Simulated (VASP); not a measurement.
# ScGa2N3 (P3m1) in VASP: single point with PBE

Aim: the single point of ScGa2N3 with PBE.

All numbers are computed with VASP 6.6.1; they aren't measurements. Logs are shortened: lines on timing, memory, paths and dates and some standing lists are left out, and cuts for length are marked.

## Step 1: The cell of the first run

It takes space group P3m1 (No. 156, trigonal). Conventional cell: a = 3.298 Å, b = 3.298 Å, c = 8.100 Å, α = 90.00°, β = 90.00°, γ = 120.00°. Sc (site symmetry 3m) has 4 N at 2.05 to 2.13 Å within 2.7 Å. Ga (site symmetry 3m) has 4 N at 1.97 to 2.01 Å within 2.6 Å. Ga (site symmetry 3m) has 4 N at 1.97 to 2.01 Å within 2.6 Å. Within 2.6 Å of N (site symmetry 3m) lie 1 Ga at 1.97 Å and 3 Sc at 2.05 Å. N (site symmetry 3m) has 3 Ga at 2.01 Å and 1 Sc at 2.13 Å within 2.7 Å. Within 2.6 Å of N (site symmetry 3m) lie 4 Ga at 1.97 to 2.01 Å.

## Step 2: Single point, PBE

INCAR reads:

```
SYSTEM = ScGa2N3
PREC = Accurate ; ENCUT = 600
EDIFF = 1E-6 ; ISMEAR = 0
SIGMA = 0.1 ; LREAL = .FALSE.
LASPH = .TRUE. ; NELM = 120
ALGO = Normal ; ISIF = 2
LWAVE = .FALSE. ; LCHARG = .FALSE.
GGA = PE ; NBANDS = 35
GGA_COMPAT = .FALSE.
```

KPOINTS reads:

```
Automatic mesh
0
G
  6 6 2
  0 0 0
```

POSCAR reads:

```
ScGa2N3
1.0
    3.2980242992      0.0000000000      0.0000000000
   -1.6490121496      2.8561728254      0.0000000000
    0.0000000000      0.0000000000      8.0998219608
Sc Ga N
1 2 3
Direct
    0.0000000000      0.0000000000      0.9983659107
    0.6666666667      0.3333333333      0.6617433806
    0.3333333333      0.6666666667      0.3403915490
    0.6666666667      0.3333333333      0.9046601904
    0.0000000000      0.0000000000      0.2610818497
    0.3333333333      0.6666666667      0.5837571195
```

Potentials or basis: VASP PAW PBE potentials, release 64 (Sc_sv, Ga_d, N).

Started as:

```
$ cat potpaw_PBE.64/Sc_sv/POTCAR potpaw_PBE.64/Ga_d/POTCAR potpaw_PBE.64/N/POTCAR > POTCAR
$ mpirun -np 1 vasp_std > vasp.out
```

OUTCAR:

```text
SYSTEM = ScGa2N3
   PREC = Accurate
   ENCUT = 600
   EDIFF = 1E-6
   ISMEAR = 0
   LREAL = .FALSE.
   LASPH = .TRUE.
   NELM = 120
   ISIF = 2
   GGA = PE

 ion  position               nearest neighbor table
   1  0.000  0.000  0.998-   4 2.05   4 2.05   4 2.05   5 2.13
   2  0.667  0.333  0.662-   4 1.97   6 2.01   6 2.01   6 2.01
   3  0.333  0.667  0.340-   6 1.97   5 2.01   5 2.01   5 2.01
   4  0.667  0.333  0.905-   2 1.97   1 2.05   1 2.05   1 2.05
   5  0.000  0.000  0.261-   3 2.01   3 2.01   3 2.01   1 2.13
   6  0.333  0.667  0.584-   3 1.97   2 2.01   2 2.01   2 2.01

  LATTYP: Found a hexagonal cell.
 ALAT       =     3.2980242992
 C/A-ratio  =     2.4559618808

  Lattice vectors:

 A1 = (   3.2980242992,   0.0000000000,   0.0000000000)
 A2 = (  -1.6490121496,   2.8561728254,   0.0000000000)
 A3 = (   0.0000000000,   0.0000000000,   8.0998219608)

Analysis of symmetry for initial positions (statically):
=====================================================================
 Subroutine PRICEL returns:
 Original cell was already a primitive cell.

 Routine SETGRP: Setting up the symmetry group for a
 hexagonal supercell.

 Subroutine GETGRP returns: Found  6 space group operations
 (whereof  6 operations were pure point group operations)
 out of a pool of 24 trial point group operations.

The static configuration has the point symmetry C_3v.

Analysis of symmetry for dynamics (positions and initial velocities):
=====================================================================
 Subroutine PRICEL returns:
 Original cell was already a primitive cell.

 Routine SETGRP: Setting up the symmetry group for a
 hexagonal supercell.

 Subroutine GETGRP returns: Found  6 space group operations
 (whereof  6 operations were pure point group operations)
 out of a pool of 24 trial point group operations.

The dynamic configuration has the point symmetry C_3v.

 Subroutine INISYM returns: Found  6 space group operations
 (whereof  6 operations are pure point group operations),
 and found     1 'primitive' translations

----------------------------------------------------------------------------------------

                                     Primitive cell

  volume of cell :      76.2981

  direct lattice vectors                    reciprocal lattice vectors
     3.298024299  0.000000000  0.000000000     0.303211835  0.175059435  0.000000000
    -1.649012150  2.856172825  0.000000000     0.000000000  0.350118869  0.000000000
     0.000000000  0.000000000  8.099821961     0.000000000  0.000000000  0.123459504

  length of vectors
     3.298024299  3.298024299  8.099821961     0.350118869  0.350118869  0.123459504

  position of ions in fractional coordinates (direct lattice)
     0.000000000  0.000000000  0.998365911
     0.666666667  0.333333333  0.661743381
     0.333333333  0.666666667  0.340391549
     0.666666667  0.333333333  0.904660190
     0.000000000  0.000000000  0.261081850
     0.333333333  0.666666667  0.583757119

  ion indices of the primitive-cell ions
   primitive index   ion index
                 1           1
                 2           2
                 3           3
                 4           4
                 5           5
                 6           6

----------------------------------------------------------------------------------------

 KPOINTS: Automatic mesh

Automatic generation of k-mesh.
 Grid dimensions read from file:
 generate k-points for:    6    6    2

 Generating k-lattice:

  Cartesian coordinates                     Fractional coordinates (reciprocal lattice)
     0.050535306  0.029176572  0.000000000     0.166666667 -0.000000000  0.000000000
     0.000000000  0.058353145  0.000000000     0.000000000  0.166666667  0.000000000
     0.000000000  0.000000000  0.061729752     0.000000000  0.000000000  0.500000000

  Length of vectors
     0.058353145  0.058353145  0.061729752

  Shift w.r.t. Gamma in fractional coordinates (k-lattice)
     0.000000000  0.000000000  0.000000000

 Subroutine IBZKPT returns following result:
 ===========================================

 Found     14 irreducible k-points:

 Following reciprocal coordinates:
            Coordinates               Weight
  0.000000  0.000000  0.000000      1.000000
  0.166667 -0.000000  0.000000      6.000000
  0.333333 -0.000000  0.000000      6.000000
  0.500000 -0.000000  0.000000      3.000000
  0.166667  0.166667  0.000000      6.000000
  0.333333  0.166667  0.000000     12.000000
  0.333333  0.333333  0.000000      2.000000
  0.000000  0.000000  0.500000      1.000000
  0.166667 -0.000000  0.500000      6.000000
  0.333333 -0.000000  0.500000      6.000000
  0.500000 -0.000000  0.500000      3.000000
  0.166667  0.166667  0.500000      6.000000
  0.333333  0.166667  0.500000     12.000000
  0.333333  0.333333  0.500000      2.000000
   k-points           NKPTS =     14   k-points in BZ     NKDIM =     14   number of bands    NBANDS=     35
   number of dos      NEDOS =    301   number of ions     NIONS =      6
   total plane-waves  NPLWV =  54880
   dimension x,y,z NGX =    28 NGY =   28 NGZ =   70
   dimension x,y,z NGXF=    56 NGYF=   56 NGZF=  140
   ions per type =               1   2   3
   NGX,Y,Z   is equivalent  to a cutoff of  14.11, 14.11, 14.37 a.u.
   NGXF,Y,Z  is equivalent  to a cutoff of  28.23, 28.23, 28.73 a.u.
 SYSTEM =  ScGa2N3
   PREC   = accura    normal or accurate (medium, high low for compatibility)
   ISTART =      0    job   : 0-new  1-cont  2-samecut
   ICHARG =      2    charge: 1-file 2-atom 10-const
   ISPIN  =      1    spin polarized calculation?
   LNONCOLLINEAR =      F non collinear calculations
   LSORBIT =      F    spin-orbit coupling
   LASPH  =      T    aspherical Exc in radial PAW
   ENCUT  =  600.0 eV  44.10 Ry    6.64 a.u.   6.59  6.59 16.18*2*pi/ulx,y,z
   NELM   =    120;   NELMIN=  2; NELMDL= -5     # of ELM steps
   EDIFF  = 0.1E-05   stopping-criterion for ELM
   LREAL  =      F    real-space projection
   EDIFFG = 0.1E-04   stopping-criterion for IOM
   NSW    =      0    number of steps for IOM
   IBRION =     -1    ionic relax: 0-MD 1-quasi-New 2-CG
   NFREE  =      0    steps in history (QN), initial steepest desc. (CG)
   ISIF   =      2    stress and relaxation
   ISYM   =      2    0-nonsym 1-usesym 2-fastsym
   POTIM  = 0.5000    time-step for ionic-motion
   TEBEG  =    0.0;   TEEND  =   0.0 temperature during run
   PSTRESS=    0.0 pullay stress
   NELECT =      52.0000    total number of electrons
   NUPDOWN=      -1.0000    fix difference up-down
   EMIN   =  10.00;   EMAX   =-10.00  energy-range for DOS
   EFERMI =   0.00;   METHOD = LEGACY
   ISMEAR =     0;   SIGMA  =   0.10  broadening in eV -4-tet -1-fermi 0-gaus
   EFERMI_NEDOS =   21; number of points for ismear=-14 and -15
   IALGO  =     38    algorithm
   IMIX   =      4    mixing-type and parameters
     AMIX     =   0.40;   BMIX     =  1.00
     AMIX_MAG =   1.60;   BMIX_MAG =  1.00
  volume/ion in A,a.u.               =      12.72        85.81
  Fermi-wavevector in a.u.,A,eV,Ry     =   1.440693  2.722514 28.240189  2.075595
  Thomas-Fermi vector in A             =   2.559408
   LORBIT       =      0    0 simple, 1 ext, 2 COOP (PROOUT), +10 PAW based schemes
   GGA     = PE    functional components
   LHFCALC =     F    Hartree Fock is set to
   AEXX    =    0.0000 exact exchange contribution
   IVDW    =     0    specifies the selected vdW correction
   LEPSILON=     F    determine dielectric tensor
   LRPA    =     F    only Hartree local field effects (RPA)
 non-spin polarized calculation
 Gauss-broadening in eV      SIGMA  =   0.10
  energy-cutoff  :      600.00
  volume of cell :       76.30
 maximum number of plane-waves:      2600
 NGX is ok and might be reduce to    28

 number of electron      51.9999999 magnetization

 Free energy of the ion-electron system (eV)
  ---------------------------------------------------
  ext. energy  EPLUGINS =         0.00000000
  ---------------------------------------------------
  free energy    TOTEN  =       -41.76243267 eV

  energy without entropy =      -41.76243267  energy(sigma->0) =      -41.76243267

 E-fermi :   4.4482     XC(G=0): -11.0843

 val. band max:        3.9918872348   @ k =   0.0000   0.0000   0.5000
 cond. band min:       5.8709047298   @ k =   0.0000   0.0000   0.0000
 fundamental gap:      1.8790174950
 Fermi energy:         4.4482270995

 k-point     1 :       0.0000    0.0000    0.0000
  band No.  band energies     occupation
      1     -43.1795      2.00000
      2     -21.9466      2.00000
      3     -21.7427      2.00000
      4     -21.7427      2.00000
      5     -10.8415      2.00000
      6     -10.2087      2.00000
[... 27 lines left out ...]
     34      11.6037      0.00000
     35      13.4219      0.00000

 k-point     2 :       0.1667   -0.0000    0.0000
  band No.  band energies     occupation
      1     -43.1680      2.00000
      2     -21.9379      2.00000
      3     -21.8457      2.00000
      4     -21.7655      2.00000
      5     -10.6959      2.00000
      6     -10.1281      2.00000
[... 27 lines left out ...]
     34      11.6567      0.00000
     35      12.6203      0.00000

 k-point     3 :       0.3333   -0.0000    0.0000
  band No.  band energies     occupation
      1     -43.1450      2.00000
      2     -22.0798      2.00000
      3     -21.8844      2.00000
      4     -21.8107      2.00000
      5     -10.5021      2.00000
      6     -10.0390      2.00000
[... 27 lines left out ...]
     34      11.3201      0.00000
     35      12.4428      0.00000
[... 343 lines left out ...]
 k-point    13 :       0.3333    0.1667    0.5000
  band No.  band energies     occupation
      1     -43.1335      2.00000
      2     -22.1319      2.00000
      3     -21.8875      2.00000
      4     -21.8677      2.00000
      5     -10.4441      2.00000
      6     -10.0167      2.00000
[... 27 lines left out ...]
     34      11.6207      0.00000
     35      12.2855      0.00000

 k-point    14 :       0.3333    0.3333    0.5000
  band No.  band energies     occupation
      1     -43.1277      2.00000
      2     -22.1033      2.00000
      3     -21.9806      2.00000
      4     -21.8605      2.00000
      5     -10.4196      2.00000
      6     -10.0035      2.00000
[... 27 lines left out ...]
     34      11.9014      0.00000
     35      12.5147      0.00000

------------------------ aborting loop because EDIFF is reached ----------------------------------------

  FORCE on cell =-STRESS in cart. coord.  units (eV):
  Direction    XX          YY          ZZ          XY          YZ          ZX
  --------------------------------------------------------------------------------------
  -------------------------------------------------------------------------------------
  Total        0.0308059      0.0308059      0.3347556      0.0000000      0.0000000     -0.0000000
  in kB        0.6468908      0.6468908      7.0295039      0.0000000      0.0000000     -0.0000000
  external PRESSURE =       2.7744285 kB  Pullay stress =       0.0000000 kB

 VOLUME and BASIS-vectors are now :
 -----------------------------------------------------------------------------
  energy-cutoff  :      600.00
  volume of cell :       76.30
      direct lattice vectors                 reciprocal lattice vectors
     3.298024299  0.000000000  0.000000000     0.303211835  0.175059435  0.000000000
    -1.649012150  2.856172825  0.000000000     0.000000000  0.350118869  0.000000000
     0.000000000  0.000000000  8.099821961     0.000000000  0.000000000  0.123459504

 POSITION                                       TOTAL-FORCE (eV/Angst)
 -----------------------------------------------------------------------------------
      0.00000      0.00000      8.08659         0.000000      0.000000      0.003636
      1.64901      0.95206      5.36000        -0.000000      0.000000     -0.018045
     -0.00000      1.90412      2.75711        -0.000000     -0.000000     -0.030812
      1.64901      0.95206      7.32759         0.000000      0.000000     -0.048679
      0.00000      0.00000      2.11472         0.000000      0.000000      0.065952
     -0.00000      1.90412      4.72833         0.000000      0.000000      0.027948
 -----------------------------------------------------------------------------------
    total drift:                                0.000000      0.000000      0.000135

  FREE ENERGIE OF THE ION-ELECTRON SYSTEM (eV)
  ---------------------------------------------------
  free  energy   TOTEN  =       -41.7624326660 eV

  energy  without entropy=      -41.7624326660  energy(sigma->0) =      -41.76243267
```

Wall time 79 s (1 thread of Intel Xeon 8481C, shared host); peak memory 0.24 GiB.

Results:

```yaml
Free_energy: -41.7624 eV
Pressure: 0.3 GPa
Largest_force: 0.066 eV/Å
Band_gap_on_the_k_mesh: 1.88 eV (least direct gap 1.94 eV)
```

Forces in eV/Å, atoms in the order of the input:
```
Sc   0.000  0.000  0.004
Ga   0.000  0.000 -0.018
Ga   0.000  0.000 -0.031
N    0.000  0.000 -0.049
N    0.000  0.000  0.066
N    0.000  0.000  0.028
```

Levels at points of the mesh, in eV from the valence-band top:
```csv
k point,band 23,band 24,band 25,band 26,band 27,band 28,band 29,band 30
"(0.00, 0.00, 0.00)",-0.47,-0.41,-0.06,-0.06,1.88,3.93,4.84,4.84
"(0.50, 0.00, 0.00)",-1.43,-1.42,-0.81,-0.40,2.83,4.26,4.99,5.33
"(0.00, 0.00, 0.50)",-0.55,-0.55,0.00,0.00,2.82,3.19,4.84,4.84
"(0.50, 0.00, 0.50)",-1.54,-1.14,-0.80,-0.58,3.31,3.81,4.48,5.52
```

A k mesh can miss the band edges.
